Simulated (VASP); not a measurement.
The system is ZrNbSe3.

```
Zr Nb Se
1.0
     6.14710    0.00000    0.00000
    -3.07355    5.32355    0.00000
     0.00000    0.00000    7.50965
Zr Nb Se
1 1 3
Direct
  0.00000 0.00000 0.00000
  0.00000 0.00000 0.50000
  0.50000 0.00000 0.00000
  0.00000 0.50000 0.00000
  0.50000 0.50000 0.00000
```

The cell was generated, and may not be a known phase.

```yaml
Program: VASP 6.6.1
Task: relaxation of cell and atoms
Functional: PBE
Potentials_or_basis: VASP PAW PBE potentials, release 64 (Zr_sv, Nb_sv, Se)
Cutoff: 600 eV
k_mesh: 3 × 3 × 2
Occupations: gaussian, width 0.1 eV
Spin: collinear spin
Starting_moments: "[0.45, 2.66, -0.06, -0.06, -0.06] μB"
```

At the start: pressure -5.9 GPa; volume 49.15 Å³/atom.

Question: How do energy, volume and symmetry change on relaxing?

Answer: Over 9 steps the energy falls by 450.5 meV/atom and the volume is 31.85 Å³/atom (-35.2 %); space group P6/mmm (No. 191, to 0.1 Å) before and after; moment 4.24 μB per cell.

The path:
| step | energy change (eV) | largest force (eV/Å) | pressure (GPa) | volume (Å³) |
| --- | --- | --- | --- | --- |
| 1 | 0.0000 | 0.0000 | -5.94 | 245.75 |
| 2 | -1.2787 | 0.0000 | 0.54 | 186.34 |
| 3 | -1.3013 | 0.0000 | -0.56 | 191.59 |
| 4 | -1.6486 | 0.0000 | -0.36 | 180.49 |
| 5 | -2.1535 | 0.0000 | 2.41 | 146.55 |
| 6 | -2.2244 | 0.0000 | 1.39 | 156.50 |
| 7 | -2.2248 | 0.0000 | 1.55 | 155.29 |
| 8 | -2.2162 | 0.0000 | -1.47 | 163.98 |
| 9 | -2.2525 | 0.0000 | 0.05 | 159.27 |

Final structure:
```yaml
crystal:
  lattice:
    - [5.70515, 0.00000, 0.00000]
    - [-2.85257, 4.94080, 0.00000]
    - [0.00000, 0.00000, 5.65024]
  atoms:
    - { symbol: Zr, position: [0.00000, 0.00000, 0.00000] }
    - { symbol: Nb, position: [0.00000, 0.00000, 0.50000] }
    - { symbol: Se, position: [0.50000, 0.00000, 0.00000] }
    - { symbol: Se, position: [0.00000, 0.50000, 0.00000] }
    - { symbol: Se, position: [0.50000, 0.50000, 0.00000] }
```

Caveat: the k points lie up to 0.56 Å⁻¹ apart in the final cell; the volume moved by over 15 % at a fixed basis, so the end points are rough.

The PBE cell relaxation behind this (5 atoms in its input) took 36 min of wall time on one MPI rank of Intel Xeon Platinum 8488C (Sapphire Rapids). Command: `mpirun -np 1 vasp_std > vasp.out`. The host was shared with other jobs, which can slow a run.
